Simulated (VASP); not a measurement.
# BN (P6_3mc) in VASP: single point with PBE

Aim: the single point of BN with PBE.

All numbers are computed with VASP 6.6.1; they aren't measurements. Logs are shortened: lines on timing, memory, paths and dates and some standing lists are left out, and cuts for length are marked.

### Step 1. The cell of the first run

It takes space group P6_3mc (No. 186, hexagonal). The conventional cell has a = 2.536 Å, b = 2.536 Å, c = 4.199 Å, α = 90.00°, β = 90.00°, γ = 120.00°. Within 2.1 Å of B (site symmetry 3m) lie 4 N at 1.56 to 1.57 Å. Within 2.1 Å of N (site symmetry 3m) lie 4 B at 1.56 to 1.57 Å.

### Step 2. Single point, PBE

INCAR

```
SYSTEM = BN
ALGO     = Normal         ! electronic algorithm
EDIFF    = 1E-6           ! SCF threshold, eV
ENCUT    = 600            ! plane-wave cutoff, eV
GGA      = PE             ! functional
GGA_COMPAT= .FALSE.      
ISIF     = 2              ! what is computed and relaxed
ISMEAR   = 0              ! smearing method
LASPH    = .TRUE.         ! aspherical terms in the spheres
LCHARG   = .FALSE.        ! write CHGCAR
LREAL    = .FALSE.        ! projectors in reciprocal space
LWAVE    = .FALSE.        ! write WAVECAR
NBANDS   = 16             ! bands
NELM     = 120            ! most SCF steps
PREC     = Accurate       ! precision mode
SIGMA    = 0.05           ! smearing width, eV
```

KPOINTS

```
k-points
0
G
  10 10 6
  0 0 0
```

POSCAR

```
BN
1.0
    2.5359989868      0.0000000000      0.0000000000
   -1.2679994934      2.1962395466      0.0000000000
    0.0000000000      0.0000000000      4.1989986263
B N
2 2
Direct
    0.6666666667      0.3333333333      0.0000000000
    0.3333333333      0.6666666667      0.5000000000
    0.6666666667      0.3333333333      0.3750000000
    0.3333333333      0.6666666667      0.8750000000
```

Potentials or basis: VASP PAW PBE potentials, release 64 (B, N).

Command:

```console
$ cat potpaw_PBE.64/B/POTCAR potpaw_PBE.64/N/POTCAR > POTCAR
$ mpirun -np 1 vasp_std > vasp.out
```

OUTCAR:

```text
SYSTEM = BN
   EDIFF = 1E-6
   ENCUT = 600
   GGA = PE
   ISIF = 2
   ISMEAR = 0
   LASPH = .TRUE.
   LREAL = .FALSE.
   NELM = 120
   PREC = Accurate

 ion  position               nearest neighbor table
   1  0.667  0.333  0.000-   4 1.56   4 1.56   4 1.56   3 1.57
   2  0.333  0.667  0.500-   3 1.56   3 1.56   3 1.56   4 1.57
   3  0.667  0.333  0.375-   2 1.56   2 1.56   2 1.56   1 1.57
   4  0.333  0.667  0.875-   1 1.56   1 1.56   1 1.56   2 1.57

  LATTYP: Found a hexagonal cell.
 ALAT       =     2.5359989868
 C/A-ratio  =     1.6557572176

  Lattice vectors:

 A1 = (   2.5359989868,   0.0000000000,   0.0000000000)
 A2 = (  -1.2679994934,   2.1962395466,   0.0000000000)
 A3 = (   0.0000000000,   0.0000000000,   4.1989986263)

Analysis of symmetry for initial positions (statically):
=====================================================================
 Subroutine PRICEL returns:
 Original cell was already a primitive cell.

 Routine SETGRP: Setting up the symmetry group for a
 hexagonal supercell.

 Subroutine GETGRP returns: Found 12 space group operations
 (whereof  6 operations were pure point group operations)
 out of a pool of 24 trial point group operations.

The static configuration has the point symmetry C_3v.
 The point group associated with its full space group is C_6v.

Analysis of symmetry for dynamics (positions and initial velocities):
=====================================================================
 Subroutine PRICEL returns:
 Original cell was already a primitive cell.

 Routine SETGRP: Setting up the symmetry group for a
 hexagonal supercell.

 Subroutine GETGRP returns: Found 12 space group operations
 (whereof  6 operations were pure point group operations)
 out of a pool of 24 trial point group operations.

The dynamic configuration has the point symmetry C_3v.
 The point group associated with its full space group is C_6v.

 Subroutine INISYM returns: Found 12 space group operations
 (whereof  6 operations are pure point group operations),
 and found     1 'primitive' translations

----------------------------------------------------------------------------------------

                                     Primitive cell

  volume of cell :      23.3870

  direct lattice vectors                    reciprocal lattice vectors
     2.535998987  0.000000000  0.000000000     0.394321924  0.227661869  0.000000000
    -1.267999493  2.196239547  0.000000000     0.000000000  0.455323738  0.000000000
     0.000000000  0.000000000  4.198998626     0.000000000  0.000000000  0.238152019

  length of vectors
     2.535998987  2.535998987  4.198998626     0.455323738  0.455323738  0.238152019

  position of ions in fractional coordinates (direct lattice)
     0.666666667  0.333333333  0.000000000
     0.333333333  0.666666667  0.500000000
     0.666666667  0.333333333  0.375000000
     0.333333333  0.666666667  0.875000000

  ion indices of the primitive-cell ions
   primitive index   ion index
                 1           1
                 2           2
                 3           3
                 4           4

----------------------------------------------------------------------------------------

 KPOINTS: k-points

Automatic generation of k-mesh.
 Grid dimensions read from file:
 generate k-points for:   10   10    6

 Generating k-lattice:

  Cartesian coordinates                     Fractional coordinates (reciprocal lattice)
     0.039432192  0.022766187  0.000000000     0.100000000  0.000000000  0.000000000
     0.000000000  0.045532374  0.000000000     0.000000000  0.100000000  0.000000000
     0.000000000  0.000000000  0.039692003     0.000000000  0.000000000  0.166666667

  Length of vectors
     0.045532374  0.045532374  0.039692003

  Shift w.r.t. Gamma in fractional coordinates (k-lattice)
     0.000000000  0.000000000  0.000000000

 Subroutine IBZKPT returns following result:
 ===========================================

 Found     56 irreducible k-points:

 Following reciprocal coordinates:
            Coordinates               Weight
  0.000000  0.000000  0.000000      1.000000
  0.100000  0.000000  0.000000      6.000000
  0.200000  0.000000  0.000000      6.000000
  0.300000 -0.000000  0.000000      6.000000
  0.400000  0.000000  0.000000      6.000000
  0.500000  0.000000  0.000000      3.000000
[... 16 lines left out ...]
  0.300000  0.100000  0.166667     24.000000
  0.400000  0.100000  0.166667     24.000000
 [... further k-points ...]
   k-points           NKPTS =     56   k-points in BZ     NKDIM =     56   number of bands    NBANDS=     16
   number of dos      NEDOS =    301   number of ions     NIONS =      4
   total plane-waves  NPLWV =  14400
   dimension x,y,z NGX =    20 NGY =   20 NGZ =   36
   dimension x,y,z NGXF=    40 NGYF=   40 NGZF=   72
   ions per type =               2   2
   NGX,Y,Z   is equivalent  to a cutoff of  13.11, 13.11, 14.25 a.u.
   NGXF,Y,Z  is equivalent  to a cutoff of  26.22, 26.22, 28.51 a.u.
 SYSTEM =  BN
   PREC   = accura    normal or accurate (medium, high low for compatibility)
   ISTART =      0    job   : 0-new  1-cont  2-samecut
   ICHARG =      2    charge: 1-file 2-atom 10-const
   ISPIN  =      1    spin polarized calculation?
   LNONCOLLINEAR =      F non collinear calculations
   LSORBIT =      F    spin-orbit coupling
   LASPH  =      T    aspherical Exc in radial PAW
   ENCUT  =  600.0 eV  44.10 Ry    6.64 a.u.   5.07  5.07  8.39*2*pi/ulx,y,z
   NELM   =    120;   NELMIN=  2; NELMDL= -5     # of ELM steps
   EDIFF  = 0.1E-05   stopping-criterion for ELM
   LREAL  =      F    real-space projection
   EDIFFG = 0.1E-04   stopping-criterion for IOM
   NSW    =      0    number of steps for IOM
   IBRION =     -1    ionic relax: 0-MD 1-quasi-New 2-CG
   NFREE  =      0    steps in history (QN), initial steepest desc. (CG)
   ISIF   =      2    stress and relaxation
   ISYM   =      2    0-nonsym 1-usesym 2-fastsym
   POTIM  = 0.5000    time-step for ionic-motion
   TEBEG  =    0.0;   TEEND  =   0.0 temperature during run
   PSTRESS=    0.0 pullay stress
   NELECT =      16.0000    total number of electrons
   NUPDOWN=      -1.0000    fix difference up-down
   EMIN   =  10.00;   EMAX   =-10.00  energy-range for DOS
   EFERMI =   0.00;   METHOD = LEGACY
   ISMEAR =     0;   SIGMA  =   0.05  broadening in eV -4-tet -1-fermi 0-gaus
   EFERMI_NEDOS =   21; number of points for ismear=-14 and -15
   IALGO  =     38    algorithm
   IMIX   =      4    mixing-type and parameters
     AMIX     =   0.40;   BMIX     =  1.00
     AMIX_MAG =   1.60;   BMIX_MAG =  1.00
  volume/ion in A,a.u.               =       5.85        39.46
  Fermi-wavevector in a.u.,A,eV,Ry     =   1.442525  2.725977 28.312065  2.080878
  Thomas-Fermi vector in A             =   2.561035
   LORBIT       =      0    0 simple, 1 ext, 2 COOP (PROOUT), +10 PAW based schemes
   GGA     = PE    functional components
   LHFCALC =     F    Hartree Fock is set to
   AEXX    =    0.0000 exact exchange contribution
   IVDW    =     0    specifies the selected vdW correction
   LEPSILON=     F    determine dielectric tensor
   LRPA    =     F    only Hartree local field effects (RPA)
 non-spin polarized calculation
 Gauss-broadening in eV      SIGMA  =   0.05
  energy-cutoff  :      600.00
  volume of cell :       23.39
 maximum number of plane-waves:       794
   NGX = 11   NGY = 11   NGZ = 17

 number of electron      16.0000003 magnetization

 Free energy of the ion-electron system (eV)
  ---------------------------------------------------
  ext. energy  EPLUGINS =         0.00000000
  ---------------------------------------------------
  free energy    TOTEN  =       -34.82633535 eV

  energy without entropy =      -34.82633535  energy(sigma->0) =      -34.82633535

 E-fermi :   7.9742     XC(G=0): -12.8633

 val. band max:        7.6801151570   @ k =   0.0000   0.0000   0.0000
 cond. band min:      13.0770772850   @ k =   0.3000   0.3000   0.0000
 fundamental gap:      5.3969621280
 Fermi energy:         7.9742250285

 k-point     1 :       0.0000    0.0000    0.0000
  band No.  band energies     occupation
      1     -12.8384      2.00000
      2      -8.6449      2.00000
      3      -3.3278      2.00000
      4       5.5457      2.00000
      5       5.5457      2.00000
      6       7.4317      2.00000
[... 8 lines left out ...]
     15      19.6663      0.00000
     16      24.0210      0.00000

 k-point     2 :       0.1000    0.0000    0.0000
  band No.  band energies     occupation
      1     -12.6190      2.00000
      2      -8.4766      2.00000
      3      -3.1104      2.00000
      4       4.5687      2.00000
      5       5.1451      2.00000
      6       6.8705      2.00000
[... 8 lines left out ...]
     15      20.3000      0.00000
     16      23.6820      0.00000

 k-point     3 :       0.2000    0.0000    0.0000
  band No.  band energies     occupation
      1     -11.9711      2.00000
      2      -8.0074      2.00000
      3      -2.4705      2.00000
      4       2.3819      2.00000
      5       4.2823      2.00000
      6       4.9874      2.00000
[... 8 lines left out ...]
     15      21.8615      0.00000
     16      22.9207      0.00000

 k-point     4 :       0.3000   -0.0000    0.0000
  band No.  band energies     occupation
      1     -10.9347      2.00000
      2      -7.3918      2.00000
      3      -1.4603      2.00000
      4       0.0604      2.00000
      5       2.8103      2.00000
      6       3.4340      2.00000
[... 8 lines left out ...]
     15      23.6828      0.00000
     16      23.6886      0.00000
[... 324 lines left out ...]
 k-point    22 :       0.2000    0.1000    0.1667
  band No.  band energies     occupation
      1     -11.1828      2.00000
      2      -8.0643      2.00000
      3      -1.2266      2.00000
      4       1.4267      2.00000
      5       2.7848      2.00000
      6       3.8930      2.00000
[... 8 lines left out ...]
     15      22.6987      0.00000
     16      23.4068      0.00000

 k-point    23 :       0.3000    0.1000    0.1667
  band No.  band energies     occupation
      1     -10.0116      2.00000
      2      -7.3991      2.00000
      3      -1.2351      2.00000
      4       0.3662      2.00000
      5       1.2472      2.00000
      6       2.6925      2.00000
[... 8 lines left out ...]
     15      23.6797      0.00000
     16      24.2134      0.00000

 k-point    24 :       0.4000    0.1000    0.1667
  band No.  band energies     occupation
      1      -8.7663      2.00000
      2      -7.2719      2.00000
      3      -2.0538      2.00000
      4      -0.3764      2.00000
      5       1.2823      2.00000
      6       2.2704      2.00000
[... 8 lines left out ...]
     15      24.5850      0.00000
     16      24.9598      0.00000

 [... further k-points ...]

------------------------ aborting loop because EDIFF is reached ----------------------------------------

  FORCE on cell =-STRESS in cart. coord.  units (eV):
  Direction    XX          YY          ZZ          XY          YZ          ZX
  --------------------------------------------------------------------------------------
  -------------------------------------------------------------------------------------
  Total        1.2260118      1.2260118      1.0501474      0.0000000      0.0000000      0.0000000
  in kB       83.9906096     83.9906096     71.9426350      0.0000000      0.0000000      0.0000000
  external PRESSURE =      79.9746181 kB  Pullay stress =       0.0000000 kB

 VOLUME and BASIS-vectors are now :
 -----------------------------------------------------------------------------
  energy-cutoff  :      600.00
  volume of cell :       23.39
      direct lattice vectors                 reciprocal lattice vectors
     2.535998987  0.000000000  0.000000000     0.394321924  0.227661869  0.000000000
    -1.267999493  2.196239547  0.000000000     0.000000000  0.455323738  0.000000000
     0.000000000  0.000000000  4.198998626     0.000000000  0.000000000  0.238152019

 POSITION                                       TOTAL-FORCE (eV/Angst)
 -----------------------------------------------------------------------------------
      1.26800      0.73208      0.00000         0.000000      0.000000      0.057839
     -0.00000      1.46416      2.09950         0.000000      0.000000      0.057839
      1.26800      0.73208      1.57462        -0.000000      0.000000     -0.057839
     -0.00000      1.46416      3.67412         0.000000     -0.000000     -0.057839
 -----------------------------------------------------------------------------------
    total drift:                                0.000000     -0.000000     -0.000241

  FREE ENERGIE OF THE ION-ELECTRON SYSTEM (eV)
  ---------------------------------------------------
  free  energy   TOTEN  =       -34.8263353464 eV

  energy  without entropy=      -34.8263353464  energy(sigma->0) =      -34.82633535
```

Run time: 23 s. Hardware: 1 thread of Intel Xeon 8481C, shared host; peak memory 0.15 GiB.

Results:

```
Free energy            : -34.8263 eV
Pressure               : 8.0 GPa
Largest force          : 0.058 eV/Å
Band gap on the k mesh : 5.40 eV (least direct gap 8.35 eV)
```

Forces in eV/Å, atoms in the order of the input:
```
B    0.000  0.000  0.058
B    0.000  0.000  0.058
N    0.000  0.000 -0.058
N    0.000  0.000 -0.058
```

Stress tensor (GPa, compression positive):
```
8.40 0.00 0.00
0.00 8.40 0.00
0.00 0.00 7.19
```

Caveat: the cell stands under pressure. A k mesh can miss the band edges.
